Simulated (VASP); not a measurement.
# Te2Mo in VASP: notebook

Te2Mo is run at these levels: PBE+D3(BJ); tasks: single point.

Everything below comes from runs of VASP 6.6.1. Logs are shortened: lines on timing, memory, paths and dates and some standing lists are left out, and cuts for length are marked.

### Step 1. The cell of the first run

The cell holds a slab with vacuum, 3 atoms: a = 3.444 Å, b = 3.444 Å, c = 32.000 Å, α = 90.00°, β = 90.00°, γ = 120.00°.

### Step 2. Single point, PBE+D3(BJ)

Input file INCAR:

```
  PREC = Accurate
  ENCUT = 400
  EDIFF = 1E-6
  ISMEAR = 0
  SIGMA = 0.1
  LREAL = F
  LASPH = T
  NELM = 120
  ALGO = Normal
  ISIF = 2
  LWAVE = F
  LCHARG = F
  LDIPOL = T
  IDIPOL = 3
  DIPOL = 0.5 0.5 0.500
  GGA = PE
  IVDW = 12
  NBANDS = 20
  GGA_COMPAT = F
  NELMDL = -8
```

Input file KPOINTS:

```
regular mesh
0
Gamma
  15 15 1
```

Input file POSCAR:

```
Te2Mo
1.0
    3.4444289666      0.0000000000      0.0000000000
   -1.7222144833      2.9829629866      0.0000000000
    0.0000000000      0.0000000000     32.0000000000
Mo Te
1 2
Direct
    0.0000000000      0.0000000000      0.5000000000
    0.3333333333      0.6666666667      0.5586766670
    0.6666666667      0.3333333333      0.4413233330
```

Potentials or basis: VASP PAW PBE potentials, release 64 (Mo_sv, Te).

On the command line:

```bash
cat potpaw_PBE.64/Mo_sv/POTCAR potpaw_PBE.64/Te/POTCAR > POTCAR
mpirun -np 1 vasp_std > vasp.out
```

OUTCAR:

```text
PREC = Accurate
   ENCUT = 400
   EDIFF = 1E-6
   ISMEAR = 0
   LREAL = F
   LASPH = T
   NELM = 120
   ISIF = 2
   GGA = PE
   IVDW = 12
   NELMDL = -8
 IVDW          = 12

 ion  position               nearest neighbor table
   1  0.000  0.000  0.500-   2 2.74   3 2.74   2 2.74   3 2.74   3 2.74   2 2.74
   2  0.333  0.667  0.559-   1 2.74   1 2.74   1 2.74
   3  0.667  0.333  0.441-   1 2.74   1 2.74   1 2.74

  LATTYP: Found a hexagonal cell.
 ALAT       =     3.4444289666
 C/A-ratio  =     9.2903643275

  Lattice vectors:

 A1 = (   3.4444289666,   0.0000000000,   0.0000000000)
 A2 = (  -1.7222144833,   2.9829629866,   0.0000000000)
 A3 = (   0.0000000000,   0.0000000000,  32.0000000000)

Analysis of symmetry for initial positions (statically):
=====================================================================
 Subroutine PRICEL returns:
 Original cell was already a primitive cell.

 Routine SETGRP: Setting up the symmetry group for a
 hexagonal supercell.

 Subroutine GETGRP returns: Found 12 space group operations
 (whereof 12 operations were pure point group operations)
 out of a pool of 24 trial point group operations.

The static configuration has the point symmetry D_3d.

Analysis of symmetry for dynamics (positions and initial velocities):
=====================================================================
 Subroutine PRICEL returns:
 Original cell was already a primitive cell.

 Routine SETGRP: Setting up the symmetry group for a
 hexagonal supercell.

 Subroutine GETGRP returns: Found 12 space group operations
 (whereof 12 operations were pure point group operations)
 out of a pool of 24 trial point group operations.

The dynamic configuration has the point symmetry D_3d.

 Subroutine INISYM returns: Found 12 space group operations
 (whereof 12 operations are pure point group operations),
 and found     1 'primitive' translations

----------------------------------------------------------------------------------------

                                     Primitive cell

  volume of cell :     328.7873

  direct lattice vectors                    reciprocal lattice vectors
     3.444428967  0.000000000  0.000000000     0.290323885  0.167618573  0.000000000
    -1.722214483  2.982962987  0.000000000     0.000000000  0.335237147  0.000000000
     0.000000000  0.000000000 32.000000000     0.000000000  0.000000000  0.031250000

  length of vectors
     3.444428967  3.444428967 32.000000000     0.335237147  0.335237147  0.031250000

  position of ions in fractional coordinates (direct lattice)
     0.000000000  0.000000000  0.500000000
     0.333333333  0.666666667  0.558676667
     0.666666667  0.333333333  0.441323333

  ion indices of the primitive-cell ions
   primitive index   ion index
                 1           1
                 2           2
                 3           3

----------------------------------------------------------------------------------------

 KPOINTS: regular mesh

Automatic generation of k-mesh.
 Grid dimensions read from file:
 generate k-points for:   15   15    1

 Generating k-lattice:

  Cartesian coordinates                     Fractional coordinates (reciprocal lattice)
     0.019354926  0.011174572  0.000000000     0.066666667  0.000000000  0.000000000
     0.000000000  0.022349143  0.000000000     0.000000000  0.066666667  0.000000000
     0.000000000  0.000000000  0.031250000     0.000000000  0.000000000  1.000000000

  Length of vectors
     0.022349143  0.022349143  0.031250000

  Shift w.r.t. Gamma in fractional coordinates (k-lattice)
     0.000000000  0.000000000  0.000000000

 Subroutine IBZKPT returns following result:
 ===========================================

 Found     27 irreducible k-points:

 Following reciprocal coordinates:
            Coordinates               Weight
  0.000000  0.000000  0.000000      1.000000
  0.066667  0.000000  0.000000      6.000000
  0.133333  0.000000  0.000000      6.000000
  0.200000  0.000000  0.000000      6.000000
  0.266667  0.000000  0.000000      6.000000
  0.333333  0.000000  0.000000      6.000000
[... 16 lines left out ...]
  0.333333  0.200000  0.000000     12.000000
  0.400000  0.200000  0.000000      6.000000
 [... further k-points ...]
   k-points           NKPTS =     27   k-points in BZ     NKDIM =     27   number of bands    NBANDS=     20
   number of dos      NEDOS =    301   number of ions     NIONS =      3
   total plane-waves  NPLWV = 120960
   dimension x,y,z NGX =    24 NGY =   24 NGZ =  210
   dimension x,y,z NGXF=    48 NGYF=   48 NGZF=  420
   ions per type =               1   2
   NGX,Y,Z   is equivalent  to a cutoff of  11.58, 11.58, 10.91 a.u.
   NGXF,Y,Z  is equivalent  to a cutoff of  23.17, 23.17, 21.82 a.u.
 SYSTEM =  unknown system
   PREC   = accura    normal or accurate (medium, high low for compatibility)
   ISTART =      0    job   : 0-new  1-cont  2-samecut
   ICHARG =      2    charge: 1-file 2-atom 10-const
   ISPIN  =      1    spin polarized calculation?
   LNONCOLLINEAR =      F non collinear calculations
   LSORBIT =      F    spin-orbit coupling
   LASPH  =      T    aspherical Exc in radial PAW
   ENCUT  =  400.0 eV  29.40 Ry    5.42 a.u.   5.62  5.62 52.18*2*pi/ulx,y,z
   NELM   =    120;   NELMIN=  2; NELMDL= -8     # of ELM steps
   EDIFF  = 0.1E-05   stopping-criterion for ELM
   LREAL  =      F    real-space projection
   EDIFFG = 0.1E-04   stopping-criterion for IOM
   NSW    =      0    number of steps for IOM
   IBRION =     -1    ionic relax: 0-MD 1-quasi-New 2-CG
   NFREE  =      0    steps in history (QN), initial steepest desc. (CG)
   ISIF   =      2    stress and relaxation
   ISYM   =      2    0-nonsym 1-usesym 2-fastsym
   POTIM  = 0.5000    time-step for ionic-motion
   TEBEG  =    0.0;   TEEND  =   0.0 temperature during run
   PSTRESS=    0.0 pullay stress
   NELECT =      26.0000    total number of electrons
   NUPDOWN=      -1.0000    fix difference up-down
   EMIN   =  10.00;   EMAX   =-10.00  energy-range for DOS
   EFERMI =   0.00;   METHOD = LEGACY
   ISMEAR =     0;   SIGMA  =   0.10  broadening in eV -4-tet -1-fermi 0-gaus
   EFERMI_NEDOS =   21; number of points for ismear=-14 and -15
   IALGO  =     38    algorithm
   IMIX   =      4    mixing-type and parameters
     AMIX     =   0.40;   BMIX     =  1.00
     AMIX_MAG =   1.60;   BMIX_MAG =  1.00
  volume/ion in A,a.u.               =     109.60       739.59
  Fermi-wavevector in a.u.,A,eV,Ry     =   0.702685  1.327883  6.718105  0.493767
  Thomas-Fermi vector in A             =   1.787452
   LORBIT       =      0    0 simple, 1 ext, 2 COOP (PROOUT), +10 PAW based schemes
   GGA     = PE    functional components
   LHFCALC =     F    Hartree Fock is set to
   AEXX    =    0.0000 exact exchange contribution
   IVDW    =    12    specifies the selected vdW correction
   LEPSILON=     F    determine dielectric tensor
   LRPA    =     F    only Hartree local field effects (RPA)
 non-spin polarized calculation
 Gauss-broadening in eV      SIGMA  =   0.10
  energy-cutoff  :      400.00
  volume of cell :      328.79
 maximum number of plane-waves:      6045
 NGX is ok and might be reduce to    24
   NGX = 11   NGY = 11   NGZ =105

 number of electron      26.0000002 magnetization

 dipolmoment           0.000000      0.000000     -0.000000 electrons x Angstroem

 Free energy of the ion-electron system (eV)
  ---------------------------------------------------
  ext. energy  EPLUGINS =         0.00000000
  ---------------------------------------------------
  free energy    TOTEN  =       -17.49215847 eV

  energy without entropy =      -17.48858399  energy(sigma->0) =      -17.49037123

 E-fermi :  -1.2513     XC(G=0):  -2.7420

 val. band max:       -1.3479555184   @ k =   0.2667   0.2667   0.0000
 cond. band min:      -1.2001081465   @ k =   0.2000   0.2000   0.0000
 fundamental gap:      0.1478473719
 Fermi energy:        -1.2512778487

 k-point     1 :       0.0000    0.0000    0.0000
  band No.  band energies     occupation
      1     -62.5544      2.00000
      2     -36.7056      2.00000
      3     -36.5900      2.00000
      4     -36.5900      2.00000
      5     -14.7058      2.00000
      6     -13.9381      2.00000
[... 12 lines left out ...]
     19       2.4969      0.00000
     20       2.9731      0.00000

 k-point     2 :       0.0667    0.0000    0.0000
  band No.  band energies     occupation
      1     -62.5538      2.00000
      2     -36.7041      2.00000
      3     -36.5968      2.00000
      4     -36.5916      2.00000
      5     -14.6365      2.00000
      6     -13.8902      2.00000
[... 12 lines left out ...]
     19       2.5182      0.00000
     20       3.0495      0.00000

 k-point     3 :       0.1333    0.0000    0.0000
  band No.  band energies     occupation
      1     -62.5523      2.00000
      2     -36.7000      2.00000
      3     -36.6161      2.00000
      4     -36.5961      2.00000
      5     -14.4319      2.00000
      6     -13.7490      2.00000
[... 12 lines left out ...]
     19       2.7621      0.00000
     20       3.2745      0.00000

 k-point     4 :       0.2000    0.0000    0.0000
  band No.  band energies     occupation
      1     -62.5500      2.00000
      2     -36.6941      2.00000
      3     -36.6445      2.00000
      4     -36.6028      2.00000
      5     -14.1029      2.00000
      6     -13.5231      2.00000
[... 429 lines left out ...]
 k-point    23 :       0.3333    0.2000    0.0000
  band No.  band energies     occupation
      1     -62.5411      2.00000
      2     -36.7246      2.00000
      3     -36.6705      2.00000
      4     -36.6573      2.00000
      5     -12.3696      2.00000
      6     -12.1969      2.00000
[... 12 lines left out ...]
     19       4.1108      0.00000
     20       5.0840      0.00000

 k-point    24 :       0.4000    0.2000    0.0000
  band No.  band energies     occupation
      1     -62.5407      2.00000
      2     -36.7276      2.00000
      3     -36.6691      2.00000
      4     -36.6610      2.00000
      5     -12.2836      2.00000
      6     -12.0494      2.00000
[... 12 lines left out ...]
     19       3.8187      0.00000
     20       5.3665      0.00000

 [... further k-points ...]

------------------------ aborting loop because EDIFF is reached ----------------------------------------

 vacuum level on the upper side and lower side of the slab       (xc-potential included)        -0.007        -0.007

 Edisp (eV)   -1.22848

 E8    (eV) :    -0.5974

  FORCE on cell =-STRESS in cart. coord.  units (eV):
  Direction    XX          YY          ZZ          XY          YZ          ZX
  --------------------------------------------------------------------------------------
  -------------------------------------------------------------------------------------
  Total      -0.11920    -0.11920    -0.04666     0.00000     0.00000    -0.00000
  in kB      -0.58088    -0.58088    -0.22738     0.00000     0.00000    -0.00000
  external pressure =       -0.46 kB  Pullay stress =        0.00 kB

 VOLUME and BASIS-vectors are now :
 -----------------------------------------------------------------------------
  energy-cutoff  :      400.00
  volume of cell :      328.79
      direct lattice vectors                 reciprocal lattice vectors
     3.444428967  0.000000000  0.000000000     0.290323885  0.167618573  0.000000000
    -1.722214483  2.982962987  0.000000000     0.000000000  0.335237147  0.000000000
     0.000000000  0.000000000 32.000000000     0.000000000  0.000000000  0.031250000

 POSITION                                       TOTAL-FORCE (eV/Angst)
 -----------------------------------------------------------------------------------
      0.00000      0.00000     16.00000         0.000000      0.000000      0.000000
     -0.00000      1.98864     17.87765        -0.000000      0.000000      0.017504
      1.72221      0.99432     14.12235         0.000000     -0.000000     -0.017504
 -----------------------------------------------------------------------------------
    total drift:                               -0.000000      0.000000      0.000000

  FREE ENERGIE OF THE ION-ELECTRON SYSTEM (eV)
  ---------------------------------------------------
  free  energy   TOTEN  =       -18.7206363944 eV

  energy  without entropy=      -18.7170619123  energy(sigma->0) =      -18.71884915

 vacuum level on the upper side and lower side of the slab         2.923         2.923
```

Wall time 2.8 min (1 thread of Intel Xeon 8481C, shared host); peak memory 0.41 GiB.

What came out:

* Free energy: -18.7206 eV
* Largest force: 0.018 eV/Å
* Band gap on the k mesh: zero (bands 13 and 14 overlap by 0.07 eV)
* Dispersion energy per atom: -0.409 eV

Forces on the atoms (eV/Å):
```
Mo   0.000  0.000  0.000
Te   0.000  0.000  0.018
Te   0.000  0.000 -0.018
```

Caveat: spin-orbit coupling is left out, which moves the levels of the heavy elements.

### Step 3. Single point, PBE+D3(BJ)

This run uses another cell than the first one.

Input file INCAR:

```
SYSTEM = Te2Mo
PREC = Accurate
ENCUT = 400
EDIFF = 1E-6
ISMEAR = 0
SIGMA = 0.1
LREAL = .False.
LASPH = .True.
NELM = 120
ALGO = Normal
ISIF = 2
LWAVE = .False.
LCHARG = .False.
LDIPOL = .True.
IDIPOL = 3
DIPOL = 0.5 0.5 0.255
GGA = PE
IVDW = 12
NBANDS = 20
GGA_COMPAT = .False.
NELMDL = -8
```

Input file KPOINTS:

```
regular mesh
0
Gamma
  12 12 1
  0 0 0
```

Input file POSCAR:

```
Te2Mo
1.0
    3.4444289630      0.0000000000      0.0000000000
   -1.7222144815      2.9829629835      0.0000000000
    0.0000000000      0.0000000000     25.0106133760
Mo Te
1 2
Direct
    0.0000000000      0.0000000000      0.2549978782
    0.3333333333      0.6666666667      0.3300721403
    0.6666666667      0.3333333333      0.1799236161
```

Potentials or basis: VASP PAW PBE potentials, release 64 (Mo_sv, Te).

On the command line:

```bash
cat potpaw_PBE.64/Mo_sv/POTCAR potpaw_PBE.64/Te/POTCAR > POTCAR
mpirun -np 1 vasp_std > vasp.out
```

Wall time 73 s (1 thread of Intel Xeon 8481C, shared host); peak memory 0.32 GiB.

It converged, with:

```
Free energy                : -18.7204 eV
Largest force              : 0.014 eV/Å
Band gap on the k mesh     : zero (bands 13 and 14 overlap by 0.08 eV)
Dispersion energy per atom : -0.410 eV
```

Forces in eV/Å, atoms in the order of the input:
```
Mo   0.000  0.000  0.000
Te   0.000  0.000  0.014
Te   0.000  0.000 -0.014
```

Levels at points of the mesh, in eV from the Fermi level:
```csv
k point,band 10,band 11,band 12,band 13,band 14,band 15,band 16,band 17
"(0.00, 0.00, 0.00)",-2.34,-1.46,-0.71,-0.71,1.68,1.68,3.45,3.69
"(0.50, 0.00, 0.00)",-2.81,-2.38,-2.00,-0.51,0.86,1.06,2.99,3.02
```

Caveat: spin-orbit coupling is left out, which moves the levels of the heavy elements.

### Step 4. Single point, PBE+D3(BJ)

This run uses another cell than the first one.

INCAR, as its differences from that of step 3:

```diff
@@ -15,3 +15,3 @@
 IDIPOL = 3
-DIPOL = 0.5 0.5 0.255
+DIPOL = 0.5 0.5 0.283
 GGA = PE
```

Input file KPOINTS:

```
regular mesh
0
Gamma
  9 9 1
  0 0 0
```

Input file POSCAR:

```
Te2Mo
1.0
    3.4444289566      0.0000000000      0.0000000000
   -1.7222144783      2.9829629779      0.0000000000
    0.0000000000      0.0000000000     20.7553066880
Mo Te
1 2
Direct
    0.0000000000      0.0000000000      0.2831879785
    0.3333333333      0.6666666667      0.3736541601
    0.6666666667      0.3333333333      0.1927217969
```

On the command line:

```bash
cat potpaw_PBE.64/Mo_sv/POTCAR potpaw_PBE.64/Te/POTCAR > POTCAR
mpirun -np 1 vasp_std > vasp.out
```

Wall time 74 s (1 thread of Intel Xeon 8481C, shared host); peak memory 0.27 GiB.

It converged, with:

| Quantity | Value |
| --- | --- |
| Free energy | -18.7233 eV |
| Largest force | 0.016 eV/Å |
| Band gap on the k mesh | zero (bands 13 and 14 overlap by 0.15 eV) |
| Dispersion energy per atom | -0.410 eV |

Forces in eV/Å, atoms in the order of the input:
```
Mo   0.000  0.000  0.000
Te   0.000  0.000 -0.016
Te   0.000  0.000  0.016
```

Levels at points of the mesh, in eV from the Fermi level:
| k point | band 9 | band 10 | band 11 | band 12 | band 13 | band 14 | band 15 | band 16 | band 17 | band 18 |
| --- | --- | --- | --- | --- | --- | --- | --- | --- | --- | --- |
| (0.00, 0.00, 0.00) | -2.29 | -2.29 | -1.41 | -0.66 | -0.66 | 1.73 | 1.73 | 3.48 | 3.77 | 3.80 |

Caveat: spin-orbit coupling is left out, which moves the levels of the heavy elements.

### Step 5. Single point, PBE+D3(BJ)

Input file INCAR:

```
PREC     = Accurate       # precision mode
ENCUT    = 400            # plane-wave cutoff, eV
EDIFF    = 1E-6           # SCF threshold, eV
ISMEAR   = -4             # smearing method
SIGMA    = 0.01           # smearing width, eV
LREAL    = False          # projectors in reciprocal space
LASPH    = True           # aspherical terms in the spheres
NELM     = 120            # most SCF steps
ALGO     = Normal         # electronic algorithm
ISIF     = 2              # what is computed and relaxed
LWAVE    = False          # write WAVECAR
LCHARG   = True           # write CHGCAR
LDIPOL   = True         
IDIPOL   = 3            
DIPOL    = 0.5 0.5 0.500
GGA      = PE             # functional
IVDW     = 12             # dispersion correction
LELF     = True           # ELF
LVHAR    = True         
LVACPOTAV= True         
NBANDS   = 20             # bands
GGA_COMPAT= False        
NELMDL   = -8
```

Input file KPOINTS:

```
Automatic mesh
0
Gamma
  12 12 1
```

Input file POSCAR:

```
Te2Mo
1.0
    3.4444289666      0.0000000000      0.0000000000
   -1.7222144833      2.9829629866      0.0000000000
    0.0000000000      0.0000000000     32.0000000000
Mo Te
1 2
Direct
    0.0000000000      0.0000000000      0.5000000000
    0.3333333333      0.6666666667      0.5586766670
    0.6666666667      0.3333333333      0.4413233330
```

On the command line:

```bash
cat potpaw_PBE.64/Mo_sv/POTCAR potpaw_PBE.64/Te/POTCAR > POTCAR
mpirun -np 1 vasp_std > vasp.out
```

Wall time 2.9 min (1 thread of Intel Xeon 8481C, shared host); peak memory 0.38 GiB.

It converged, with:

| Quantity | Value |
| --- | --- |
| Free energy | -18.7146 eV |
| Largest force | 0.030 eV/Å |
| Band gap on the k mesh | zero (bands 13 and 14 overlap by 0.08 eV) |
| Dispersion energy per atom | -0.409 eV |
| Work function of the upper face | 4.13 eV |
| Work function of the lower face | 4.13 eV |

Forces in eV/Å, atoms in the order of the input:
```
Mo   0.000  0.000  0.000
Te   0.000  0.000  0.030
Te   0.000  0.000 -0.030
```

Levels at points of the mesh, in eV from the Fermi level:
```
           k point  band 9  band 10  band 11  band 12  band 13  band 14  band 15  band 16  band 17  band 18
(0.00, 0.00, 0.00)   -2.40    -2.40    -1.52    -0.77    -0.77     1.63     1.63     3.39     3.63     3.70
(0.50, 0.00, 0.00)   -3.97    -2.87    -2.44    -2.06    -0.57     0.81     1.00     2.93     2.96     3.91
```

Caveat: spin-orbit coupling is left out, which moves the levels of the heavy elements; tetrahedron occupations give inexact forces and stress in metals.

### Step 6. Summary

```csv
cell,k mesh,smearing,gap on the mesh (eV),largest force (eV/Å)
"a = 3.444, b = 3.444, c = 32.000 Å, angles 90.0, 90.0, 120.0°, 3 atoms",15 × 15 × 1,gaussian 0.1 eV,none,0.02
"a = 3.444, b = 3.444, c = 25.011 Å, angles 90.0, 90.0, 120.0°, 3 atoms",12 × 12 × 1,gaussian 0.1 eV,none,0.01
"a = 3.444, b = 3.444, c = 20.755 Å, angles 90.0, 90.0, 120.0°, 3 atoms",9 × 9 × 1,gaussian 0.1 eV,none,0.02
"a = 3.444, b = 3.444, c = 32.000 Å, angles 90.0, 90.0, 120.0°, 3 atoms",12 × 12 × 1,tetrahedron,none,0.03
```

Alike in all rows: task single point; level PBE+D3(BJ); potentials or basis VASP PAW PBE potentials, release 64 (Mo_sv, Te); no spin polarisation; cutoff (eV) 400.

Caveats: spin-orbit coupling is left out, which moves the levels of the heavy elements; tetrahedron occupations give inexact forces and stress in metals (at least some runs).

Total energies depend on the potentials used, so only differences within one code and one set of settings carry meaning.

The gap in the log of VASP goes by the Fermi energy; the results here count the filled bands.